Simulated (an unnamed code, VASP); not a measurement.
Pd: VASP beside the unnamed code

The input INCAR:

```
PREC     = Accurate       # precision mode
ENCUT    = 520            # plane-wave cutoff, eV
EDIFF    = 1E-6           # SCF threshold, eV
ISMEAR   = -1             # smearing method
SIGMA    = 0.05           # smearing width, eV
LREAL    = F              # projectors in reciprocal space
LASPH    = T              # aspherical terms in the spheres
NELM     = 150            # most SCF steps
ALGO     = Normal         # electronic algorithm
ISIF     = 2              # what is computed and relaxed
LWAVE    = F              # write WAVECAR
LCHARG   = T              # write CHGCAR
ISPIN    = 2              # spin polarisation
MAGMOM   = 0.5 0.5 0.5    # initial moments
LORBIT   = 11             # projections on sites
LMAXMIX  = 4              # l up to which the mixer works
LELF     = T              # ELF
LVHAR    = T            
NBANDS   = 26             # bands
```

Contents of KPOINTS:

```
Automatic mesh
0
Gamma
  9 9 14
```

POSCAR

```
Pd
1.0
    4.3264875602      0.0000000000      0.0000000000
   -2.1632437801      3.7468481363      0.0000000000
    0.0000000000      0.0000000000      2.5671586312
Pd
3
Direct
    0.0000000000      1.0000000000      0.0000000000
    0.3333333333      0.6666666667      0.5000000000
    0.6666666667      0.3333333333      0.5000000000
```

Input for the unnamed code:

```yaml
crystal:
  lattice:
    - [4.3264875602, 0.0, 0.0]
    - [-2.1632437801, 3.7468481363, 0.0]
    - [0.0, 0.0, 2.5671586312]
  atoms:
    - { symbol: Pd, position: [0.0, 1.0, 0.0], spin: 0.5 }
    - { symbol: Pd, position: [0.3333333333, 0.6666666667, 0.5], spin: 0.5 }
    - { symbol: Pd, position: [0.6666666667, 0.3333333333, 0.5], spin: 0.5 }
hamiltonian:
  xc: lda
  pseudopotentials:
    kind: paw
    paw:
      Pd: "pseudopotentials/Pd.paw"
basis:
  ecutwfc: 420
  fft_grid_basis: typed
kpoints:
  mp_grid: { grid: [9, 9, 14], shift: [0, 0, 0] }
magnetization:
  spin_polarized: true
scf:
  occupations: { method: fermi_dirac, width: 0.05 }
  lower_state_search: "off"
output:
  stress: true
```

Alike in both runs: task single point; functional LDA; k mesh 9 × 9 × 14; occupations fermi-dirac, width 0.05 eV; collinear spin.

|  | VASP | unnamed code |
| --- | --- | --- |
| version | VASP 6.6.1 | unnamed code |
| potentials or method | VASP PAW LDA potentials, release 64 (Pd), cutoff 520 eV | plane waves (420 eV) with PAW, scalar-relativistic |
| valence electrons in the cell | 30 | 54 |

The unnamed code gave:

| Item | Value |
| --- | --- |
| pressure (GPa) | 10.0 |
| traceless stress, the component that is largest in VASP (GPa) | 0.71 |
| net moment per atom (μB) | 0.00 |

Problem. What did VASP give for the same quantities?

Solution. Pressure (GPa): 10.2; traceless stress, the component that is largest in VASP (GPa): 0.74; net moment per atom (μB): 0.00.

LDA's correlation is that of Perdew and Zunger in VASP and of Perdew and Wang (1992) in the unnamed code. VASP's potentials hold 30 valence electrons a cell and the unnamed code's 54, so a difference there can come from the potentials and not from the codes. The unnamed code's warnings: seeded moment not kept.

Run times:

|  | VASP | unnamed code |
| --- | --- | --- |
| wall time | not given | 17 s |
| run on | 1 core | 2 threads |
| processor | Intel Xeon 6975P-C (Granite Rapids) | Arm Neoverse V1 |
| launch command | `mpirun -np 1 vasp_std > vasp.out` | not recorded |

Each time is that of a single run on a host shared with other jobs, which can slow it. A time includes anything else that the run computed. The unnamed code was a development build. These times show the scale of the cost.
